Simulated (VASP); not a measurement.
Input of a VASP 6.6.1 run:

File INCAR:

```
PREC = Accurate
ENCUT = 500
EDIFF = 1E-6
ISMEAR = 0
SIGMA = 0.1
LREAL = F
LASPH = T
NELM = 120
ALGO = Normal
ISIF = 2
LWAVE = F
LCHARG = F
GGA = PE
NBANDS = 26
GGA_COMPAT = F
```

File KPOINTS:

```
Automatic mesh
0
Gamma
  4 4 4
```

File POSCAR:

```
PPt3
1.0
    4.2981541883      0.0000000000      0.0000000000
    0.0000000000      4.2981541883      0.0000000000
    0.0000000000      0.0000000000      4.2981541883
P Pt
1 3
Direct
    0.0000000000      0.0000000000      0.0000000000
    0.5000000000      0.0000000000      0.0000000000
    0.0000000000      0.5000000000      0.0000000000
    0.0000000000      0.0000000000      0.5000000000
```

Potentials or basis: VASP PAW PBE potentials, release 64 (P, Pt).

The run is started by

```console
$ cat potpaw_PBE.64/P/POTCAR potpaw_PBE.64/Pt/POTCAR > POTCAR
$ mpirun -np 1 vasp_std > vasp.out
```

(1) Predict the band gap on the k mesh.

(2) Estimate the pressure.

Results:

(1) zero (an odd number of electrons rules out a gap without spin polarisation).

(2) 20.4 GPa.

Caveat: the k points lie up to 0.37 Å⁻¹ apart, too coarse for converged energies and pressures of a metal; spin-orbit coupling is left out, which moves the levels of the heavy elements.

Timing: the PBE single point behind this (4 atoms in its input) took 19 s of wall time on one MPI rank of Intel Xeon 8481C. The host was shared with other jobs.
